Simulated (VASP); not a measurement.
# SiC in VASP: a series of runs

The runs below take SiC through single point, with PBE.

All numbers are computed with VASP 6.6.1; they aren't measurements. Logs are shortened: lines on timing, memory, paths and dates and some standing lists are left out, and cuts for length are marked.

## Step 1: The cell of the first run

The cell holds a slab with vacuum, 2 atoms: a = 3.078 Å, b = 3.078 Å, c = 24.600 Å, α = 90.00°, β = 90.00°, γ = 120.00°.

## Step 2: Single point, PBE

INCAR reads:

```
SYSTEM = SiC
  ALGO = Normal
  DIPOL = 0.5 0.5 0.333
  EDIFF = 1E-6
  ENCUT = 520
  GGA = PE
  GGA_COMPAT = .False.
  IDIPOL = 3
  ISIF = 2
  ISMEAR = 0
  LASPH = .True.
  LCHARG = .False.
  LDIPOL = .True.
  LREAL = .False.
  LWAVE = .False.
  NBANDS = 11
  NELM = 120
  NELMDL = -8
  PREC = Accurate
  SIGMA = 0.01
```

KPOINTS reads:

```
k-points
0
Gamma
  6 6 1
  0 0 0
```

POSCAR reads:

```
SiC
1.0
    3.0784473327      0.0000000000      0.0000000000
   -1.5392236664      2.6660135944      0.0000000000
    0.0000000000      0.0000000000     24.6000000000
Si C
1 1
Direct
    0.3333333333      0.6666666667      0.3333333333
    0.6666666667      0.3333333333      0.3333333333
```

Potentials or basis: VASP PAW PBE potentials, release 64 (Si, C).

The run is started by

```
cat potpaw_PBE.64/Si/POTCAR potpaw_PBE.64/C/POTCAR > POTCAR
mpirun -np 1 vasp_std > vasp.out
```

OUTCAR:

```text
SYSTEM = SiC
   EDIFF = 1E-6
   ENCUT = 520
   GGA = PE
   ISIF = 2
   ISMEAR = 0
   LASPH = .True.
   LREAL = .False.
   NELM = 120
   NELMDL = -8
   PREC = Accurate

 ion  position               nearest neighbor table
   1  0.333  0.667  0.333-   2 1.78   2 1.78   2 1.78
   2  0.667  0.333  0.333-   1 1.78   1 1.78   1 1.78

  LATTYP: Found a hexagonal cell.
 ALAT       =     3.0784473327
 C/A-ratio  =     7.9910413729

  Lattice vectors:

 A1 = (   3.0784473327,   0.0000000000,   0.0000000000)
 A2 = (  -1.5392236664,   2.6660135944,   0.0000000000)
 A3 = (   0.0000000000,   0.0000000000,  24.6000000000)

Analysis of symmetry for initial positions (statically):
=====================================================================
 Subroutine PRICEL returns:
 Original cell was already a primitive cell.

 Routine SETGRP: Setting up the symmetry group for a
 hexagonal supercell.

 Subroutine GETGRP returns: Found 12 space group operations
 (whereof  6 operations were pure point group operations)
 out of a pool of 24 trial point group operations.

The static configuration has the point symmetry C_3v.
 The point group associated with its full space group is D_3h.

Analysis of symmetry for dynamics (positions and initial velocities):
=====================================================================
 Subroutine PRICEL returns:
 Original cell was already a primitive cell.

 Routine SETGRP: Setting up the symmetry group for a
 hexagonal supercell.

 Subroutine GETGRP returns: Found 12 space group operations
 (whereof  6 operations were pure point group operations)
 out of a pool of 24 trial point group operations.

The dynamic configuration has the point symmetry C_3v.
 The point group associated with its full space group is D_3h.

 Subroutine INISYM returns: Found 12 space group operations
 (whereof  6 operations are pure point group operations),
 and found     1 'primitive' translations

----------------------------------------------------------------------------------------

                                     Primitive cell

  volume of cell :     201.8967

  direct lattice vectors                    reciprocal lattice vectors
     3.078447333  0.000000000  0.000000000     0.324839080  0.187545930  0.000000000
    -1.539223666  2.666013594  0.000000000     0.000000000  0.375091861  0.000000000
     0.000000000  0.000000000 24.600000000     0.000000000  0.000000000  0.040650407

  length of vectors
     3.078447333  3.078447333 24.600000000     0.375091861  0.375091861  0.040650407

  position of ions in fractional coordinates (direct lattice)
     0.333333333  0.666666667  0.333333333
     0.666666667  0.333333333  0.333333333

  ion indices of the primitive-cell ions
   primitive index   ion index
                 1           1
                 2           2

----------------------------------------------------------------------------------------

 KPOINTS: k-points

Automatic generation of k-mesh.
 Grid dimensions read from file:
 generate k-points for:    6    6    1

 Generating k-lattice:

  Cartesian coordinates                     Fractional coordinates (reciprocal lattice)
     0.054139847  0.031257655  0.000000000     0.166666667  0.000000000  0.000000000
     0.000000000  0.062515310  0.000000000     0.000000000  0.166666667  0.000000000
     0.000000000  0.000000000  0.040650407     0.000000000  0.000000000  1.000000000

  Length of vectors
     0.062515310  0.062515310  0.040650407

  Shift w.r.t. Gamma in fractional coordinates (k-lattice)
     0.000000000  0.000000000  0.000000000

 Subroutine IBZKPT returns following result:
 ===========================================

 Found      7 irreducible k-points:

 Following reciprocal coordinates:
            Coordinates               Weight
  0.000000  0.000000  0.000000      1.000000
  0.166667  0.000000  0.000000      6.000000
  0.333333  0.000000  0.000000      6.000000
  0.500000  0.000000  0.000000      3.000000
  0.166667  0.166667  0.000000      6.000000
  0.333333  0.166667  0.000000     12.000000
  0.333333  0.333333  0.000000      2.000000
   k-points           NKPTS =      7   k-points in BZ     NKDIM =      7   number of bands    NBANDS=     11
   number of dos      NEDOS =    301   number of ions     NIONS =      2
   total plane-waves  NPLWV = 110592
   dimension x,y,z NGX =    24 NGY =   24 NGZ =  192
   dimension x,y,z NGXF=    48 NGYF=   48 NGZF=  384
   ions per type =               1   1
   NGX,Y,Z   is equivalent  to a cutoff of  12.96, 12.96, 12.98 a.u.
   NGXF,Y,Z  is equivalent  to a cutoff of  25.92, 25.92, 25.95 a.u.
 SYSTEM =  SiC
   PREC   = accura    normal or accurate (medium, high low for compatibility)
   ISTART =      0    job   : 0-new  1-cont  2-samecut
   ICHARG =      2    charge: 1-file 2-atom 10-const
   ISPIN  =      1    spin polarized calculation?
   LNONCOLLINEAR =      F non collinear calculations
   LSORBIT =      F    spin-orbit coupling
   LASPH  =      T    aspherical Exc in radial PAW
   ENCUT  =  520.0 eV  38.22 Ry    6.18 a.u.   5.72  5.72 45.74*2*pi/ulx,y,z
   NELM   =    120;   NELMIN=  2; NELMDL= -8     # of ELM steps
   EDIFF  = 0.1E-05   stopping-criterion for ELM
   LREAL  =      F    real-space projection
   EDIFFG = 0.1E-04   stopping-criterion for IOM
   NSW    =      0    number of steps for IOM
   IBRION =     -1    ionic relax: 0-MD 1-quasi-New 2-CG
   NFREE  =      0    steps in history (QN), initial steepest desc. (CG)
   ISIF   =      2    stress and relaxation
   ISYM   =      2    0-nonsym 1-usesym 2-fastsym
   POTIM  = 0.5000    time-step for ionic-motion
   TEBEG  =    0.0;   TEEND  =   0.0 temperature during run
   PSTRESS=    0.0 pullay stress
   NELECT =       8.0000    total number of electrons
   NUPDOWN=      -1.0000    fix difference up-down
   EMIN   =  10.00;   EMAX   =-10.00  energy-range for DOS
   EFERMI =   0.00;   METHOD = LEGACY
   ISMEAR =     0;   SIGMA  =   0.01  broadening in eV -4-tet -1-fermi 0-gaus
   EFERMI_NEDOS =   21; number of points for ismear=-14 and -15
   IALGO  =     38    algorithm
   IMIX   =      4    mixing-type and parameters
     AMIX     =   0.40;   BMIX     =  1.00
     AMIX_MAG =   1.60;   BMIX_MAG =  1.00
  volume/ion in A,a.u.               =     100.95       681.23
  Fermi-wavevector in a.u.,A,eV,Ry     =   0.558121  1.054696  4.238203  0.311499
  Thomas-Fermi vector in A             =   1.593009
   LORBIT       =      0    0 simple, 1 ext, 2 COOP (PROOUT), +10 PAW based schemes
   GGA     = PE    functional components
   LHFCALC =     F    Hartree Fock is set to
   AEXX    =    0.0000 exact exchange contribution
   IVDW    =     0    specifies the selected vdW correction
   LEPSILON=     F    determine dielectric tensor
   LRPA    =     F    only Hartree local field effects (RPA)
 non-spin polarized calculation
 Gauss-broadening in eV      SIGMA  =   0.01
  energy-cutoff  :      520.00
  volume of cell :      201.90
 maximum number of plane-waves:      5480
 NGX is ok and might be reduce to    24
   NGX = 11   NGY = 11   NGZ = 91

 dipolmoment           0.000000      0.000000     -0.000002 electrons x Angstroem

 number of electron       8.0000000 magnetization

 dipolmoment           0.000000      0.000000      0.000006 electrons x Angstroem

 Free energy of the ion-electron system (eV)
  ---------------------------------------------------
  ext. energy  EPLUGINS =         0.00000000
  ---------------------------------------------------
  free energy    TOTEN  =       -14.04703559 eV

  energy without entropy =      -14.04703559  energy(sigma->0) =      -14.04703559

 E-fermi :  -3.5947     XC(G=0):  -1.7935

 val. band max:       -3.6706007640   @ k =   0.3333   0.3333   0.0000
 cond. band min:      -1.1007650550   @ k =   0.5000   0.0000   0.0000
 fundamental gap:      2.5698357090
 Fermi energy:        -3.5946645588

 k-point     1 :       0.0000    0.0000    0.0000
  band No.  band energies     occupation
      1     -17.4203      2.00000
      2      -7.4829      2.00000
      3      -4.9774      2.00000
      4      -4.9774      2.00000
      5      -0.5827      0.00000
      6       1.0328      0.00000
      7       1.3496      0.00000
      8       1.9029      0.00000
      9       1.9138      0.00000
     10       2.9215      0.00000
     11       3.2354      0.00000

 k-point     2 :       0.1667    0.0000    0.0000
  band No.  band energies     occupation
      1     -16.9616      2.00000
      2      -7.0022      2.00000
      3      -6.6800      2.00000
      4      -5.4514      2.00000
      5       0.0437      0.00000
      6       1.5413      0.00000
      7       1.9283      0.00000
      8       2.3490      0.00000
      9       2.4469      0.00000
     10       2.9693      0.00000
     11       3.5248      0.00000

 k-point     3 :       0.3333    0.0000    0.0000
  band No.  band energies     occupation
      1     -15.6712      2.00000
      2      -9.6641      2.00000
      3      -6.1994      2.00000
      4      -5.6514      2.00000
      5       0.5700      0.00000
      6       0.7900      0.00000
      7       2.4485      0.00000
      8       3.5120      0.00000
      9       3.7296      0.00000
     10       4.3226      0.00000
     11       4.4578      0.00000

 k-point     4 :       0.5000    0.0000    0.0000
  band No.  band energies     occupation
      1     -14.4257      2.00000
      2     -11.5733      2.00000
      3      -6.5101      2.00000
      4      -4.3758      2.00000
      5      -1.1008      0.00000
      6       0.2675      0.00000
      7       4.3928      0.00000
      8       5.5035      0.00000
      9       5.8185      0.00000
     10       6.4633      0.00000
     11       6.6322      0.00000

 k-point     5 :       0.1667    0.1667    0.0000
  band No.  band energies     occupation
      1     -16.0807      2.00000
      2      -8.5092      2.00000
      3      -6.7065      2.00000
      4      -6.0779      2.00000
      5       1.1188      0.00000
      6       1.6245      0.00000
      7       2.8808      0.00000
      8       3.0596      0.00000
      9       3.1586      0.00000
     10       3.7665      0.00000
     11       3.7923      0.00000

 k-point     6 :       0.3333    0.1667    0.0000
  band No.  band energies     occupation
      1     -14.6050      2.00000
      2     -10.7607      2.00000
      3      -7.8087      2.00000
      4      -4.5316      2.00000
      5      -0.4634      0.00000
      6       2.0216      0.00000
      7       3.9020      0.00000
      8       4.5671      0.00000
      9       5.4573      0.00000
     10       5.5218      0.00000
     11       5.9033      0.00000

 k-point     7 :       0.3333    0.3333    0.0000
  band No.  band energies     occupation
      1     -13.8274      2.00000
      2     -10.9212      2.00000
      3      -9.3639      2.00000
      4      -3.6706      2.00000
      5      -1.0654      0.00000
      6       3.2584      0.00000
      7       3.6568      0.00000
      8       5.2162      0.00000
      9       6.9249      0.00000
     10       7.8307      0.00000
     11       7.9517      0.00000

------------------------ aborting loop because EDIFF is reached ----------------------------------------

 vacuum level on the upper side and lower side of the slab       (xc-potential included)        -0.008        -0.008

  FORCE on cell =-STRESS in cart. coord.  units (eV):
  Direction    XX          YY          ZZ          XY          YZ          ZX
  --------------------------------------------------------------------------------------
  -------------------------------------------------------------------------------------
  Total        0.6988307      0.6988307     -0.0063343     -0.0000000      0.0000000     -0.0000000
  in kB        5.5456618      5.5456618     -0.0502666     -0.0000000      0.0000000     -0.0000000
  external PRESSURE =       3.6803523 kB  Pullay stress =       0.0000000 kB

 VOLUME and BASIS-vectors are now :
 -----------------------------------------------------------------------------
  energy-cutoff  :      520.00
  volume of cell :      201.90
      direct lattice vectors                 reciprocal lattice vectors
     3.078447333  0.000000000  0.000000000     0.324839080  0.187545930  0.000000000
    -1.539223666  2.666013594  0.000000000     0.000000000  0.375091861  0.000000000
     0.000000000  0.000000000 24.600000000     0.000000000  0.000000000  0.040650407

 POSITION                                       TOTAL-FORCE (eV/Angst)
 -----------------------------------------------------------------------------------
     -0.00000      1.77734      8.20000         0.000000      0.000000     -0.000000
      1.53922      0.88867      8.20000        -0.000000     -0.000000      0.000000
 -----------------------------------------------------------------------------------
    total drift:                                0.000000     -0.000000      0.000042

  FREE ENERGIE OF THE ION-ELECTRON SYSTEM (eV)
  ---------------------------------------------------
  free  energy   TOTEN  =       -14.0470355948 eV

  energy  without entropy=      -14.0470355948  energy(sigma->0) =      -14.04703559

 vacuum level on the upper side and lower side of the slab         1.340         1.340
```

It took 31 s on 1 thread of Intel Xeon 8481C, shared host; peak memory 0.31 GiB.

Results:

```yaml
Free_energy: -14.0470 eV
Band_gap_on_the_k_mesh: 2.57 eV (least direct gap 2.61 eV)
```

## Step 3: Single point, PBE

INCAR reads:

```
SYSTEM = SiC
PREC = Accurate
ENCUT = 520
EDIFF = 1E-6
ISMEAR = 0
SIGMA = 0.01
LREAL = .FALSE.
LASPH = .TRUE.
NELM = 120
ALGO = Normal
ISIF = 2
LWAVE = .FALSE.
LCHARG = .FALSE.
LDIPOL = .TRUE.
IDIPOL = 3
DIPOL = 0.5 0.5 0.333
GGA = PE
NBANDS = 11
GGA_COMPAT = .FALSE.
NELMDL = -8
```

KPOINTS reads:

```
Automatic mesh
0
G
  9 9 1
  0 0 0
```

POSCAR is that of step 2.

Potentials or basis: VASP PAW PBE potentials, release 64 (Si, C).

The run is started by

```
cat potpaw_PBE.64/Si/POTCAR potpaw_PBE.64/C/POTCAR > POTCAR
mpirun -np 1 vasp_std > vasp.out
```

OUTCAR:

```text
SYSTEM = SiC
   PREC = Accurate
   ENCUT = 520
   EDIFF = 1E-6
   ISMEAR = 0
   LREAL = .FALSE.
   LASPH = .TRUE.
   NELM = 120
   ISIF = 2
   GGA = PE
   NELMDL = -8

 ion  position               nearest neighbor table
   1  0.333  0.667  0.333-   2 1.78   2 1.78   2 1.78
   2  0.667  0.333  0.333-   1 1.78   1 1.78   1 1.78

  LATTYP: Found a hexagonal cell.
 ALAT       =     3.0784473327
 C/A-ratio  =     7.9910413729

  Lattice vectors:

 A1 = (   3.0784473327,   0.0000000000,   0.0000000000)
 A2 = (  -1.5392236664,   2.6660135944,   0.0000000000)
 A3 = (   0.0000000000,   0.0000000000,  24.6000000000)

Analysis of symmetry for initial positions (statically):
=====================================================================
 Subroutine PRICEL returns:
 Original cell was already a primitive cell.

 Routine SETGRP: Setting up the symmetry group for a
 hexagonal supercell.

 Subroutine GETGRP returns: Found 12 space group operations
 (whereof  6 operations were pure point group operations)
 out of a pool of 24 trial point group operations.

[... 170 lines left out ...]
      6       1.0358      0.00000
      7       1.3370      0.00000
      8       1.8898      0.00000
      9       1.9095      0.00000
     10       2.9110      0.00000
     11       3.2402      0.00000
[... 141 lines left out ...]
 k-point    12 :       0.3333    0.3333    0.0000
  band No.  band energies     occupation
      1     -13.8294      2.00000
      2     -10.9222      2.00000
      3      -9.3652      2.00000
      4      -3.6720      2.00000
      5      -1.0653      0.00000
      6       3.2587      0.00000
      7       3.6558      0.00000
      8       5.2152      0.00000
      9       6.9255      0.00000
     10       7.8332      0.00000
     11       7.9538      0.00000

------------------------ aborting loop because EDIFF is reached ----------------------------------------

 vacuum level on the upper side and lower side of the slab       (xc-potential included)        -0.008        -0.008

  FORCE on cell =-STRESS in cart. coord.  units (eV):
  Direction    XX          YY          ZZ          XY          YZ          ZX
  --------------------------------------------------------------------------------------
  -------------------------------------------------------------------------------------
  Total        0.7053528      0.7053528     -0.0057739     -0.0000000      0.0000000      0.0000000
  in kB        5.5974188      5.5974188     -0.0458193     -0.0000000      0.0000000      0.0000000
  external PRESSURE =       3.7163394 kB  Pullay stress =       0.0000000 kB

 VOLUME and BASIS-vectors are now :
 -----------------------------------------------------------------------------
  energy-cutoff  :      520.00
  volume of cell :      201.90
      direct lattice vectors                 reciprocal lattice vectors
     3.078447333  0.000000000  0.000000000     0.324839080  0.187545930  0.000000000
    -1.539223666  2.666013594  0.000000000     0.000000000  0.375091861  0.000000000
     0.000000000  0.000000000 24.600000000     0.000000000  0.000000000  0.040650407

 POSITION                                       TOTAL-FORCE (eV/Angst)
 -----------------------------------------------------------------------------------
     -0.00000      1.77734      8.20000        -0.000000      0.000000     -0.000000
      1.53922      0.88867      8.20000         0.000000     -0.000000      0.000000
 -----------------------------------------------------------------------------------
    total drift:                                0.000000     -0.000000      0.000068

  FREE ENERGIE OF THE ION-ELECTRON SYSTEM (eV)
  ---------------------------------------------------
  free  energy   TOTEN  =       -14.0496122281 eV

  energy  without entropy=      -14.0496122281  energy(sigma->0) =      -14.04961223

 vacuum level on the upper side and lower side of the slab         1.341         1.341
```

OSZICAR:

```text
N       E                     dE             d eps       ncg     rms          rms(c)
DAV:   1     0.524424708546E+02    0.52442E+02   -0.26762E+03   264   0.487E+02
DAV:   2    -0.849698596151E+01   -0.60939E+02   -0.53221E+02   374   0.930E+01
DAV:   3    -0.168167495122E+02   -0.83198E+01   -0.83035E+01   378   0.429E+01
[... 16 lines left out ...]
DAV:  20    -0.140495561211E+02   -0.57465E-04   -0.54293E-06   341   0.902E-03    0.938E-03
DAV:  21    -0.140495969063E+02   -0.40785E-04   -0.63916E-06   326   0.108E-02    0.912E-03
DAV:  22    -0.140496073677E+02   -0.10461E-04   -0.80154E-07   335   0.388E-03    0.554E-03
DAV:  23    -0.140496115619E+02   -0.41941E-05   -0.64862E-07   346   0.357E-03    0.139E-03
DAV:  24    -0.140496122281E+02   -0.66624E-06   -0.20572E-08   356   0.778E-04
   1 F= -.14049612E+02 E0= -.14049612E+02  d E =-.610824E-30
```

stdout:

```text
POSCAR found type information on POSCAR SiC
 POSCAR found :  2 types and       2 ions
 scaLAPACK will be used
 LDA part: xc-table for (Slater+PW92), standard interpolation
 POSCAR, INCAR and KPOINTS ok, starting setup
 FFT: planning ... GRIDC
 FFT: planning ... GRID_SOFT
 FFT: planning ... GRID
 WAVECAR not read
 entering main loop
```

It took 35 s on 1 thread of Intel Xeon 8481C, shared host; peak memory 0.32 GiB.

What came out:

```yaml
Free_energy: -14.0496 eV
Band_gap_on_the_k_mesh: 2.61 eV
```

Levels at points of the mesh, in eV from the valence-band top:
| k point | band 2 | band 3 | band 4 | band 5 | band 6 | band 7 |
| --- | --- | --- | --- | --- | --- | --- |
| (0.00, 0.00, 0.00) | -3.81 | -1.31 | -1.31 | 3.09 | 4.71 | 5.01 |

## Step 4: Single point, PBE

INCAR reads:

```
ALGO = Normal
DIPOL = 0.5 0.5 0.333
EDIFF = 1E-6
ENCUT = 520
GGA = PE
GGA_COMPAT = F
IDIPOL = 3
ISIF = 2
ISMEAR = 0
LASPH = T
LCHARG = T
LDIPOL = T
LELF = T
LREAL = F
LVACPOTAV = T
LVHAR = T
LWAVE = F
NBANDS = 11
NELM = 120
NELMDL = -8
PREC = Accurate
SIGMA = 0.01
```

KPOINTS reads:

```
k-points
0
Gamma
  9 9 1
```

POSCAR is that of step 3.

The run is started by

```
cat potpaw_PBE.64/Si/POTCAR potpaw_PBE.64/C/POTCAR > POTCAR
mpirun -np 1 vasp_std > vasp.out
```

It took 45 s on 1 thread of Intel Xeon 8481C, shared host; peak memory 0.32 GiB.

It converged, with:

```
Free energy            : -14.0496 eV
Band gap on the k mesh : 2.61 eV
```

Levels at points of the mesh, in eV from the valence-band top:
| k point | band 1 | band 2 | band 3 | band 4 | band 5 | band 6 | band 7 | band 8 |
| --- | --- | --- | --- | --- | --- | --- | --- | --- |
| (0.00, 0.00, 0.00) | -13.75 | -3.81 | -1.31 | -1.31 | 3.09 | 4.71 | 5.01 | 5.56 |
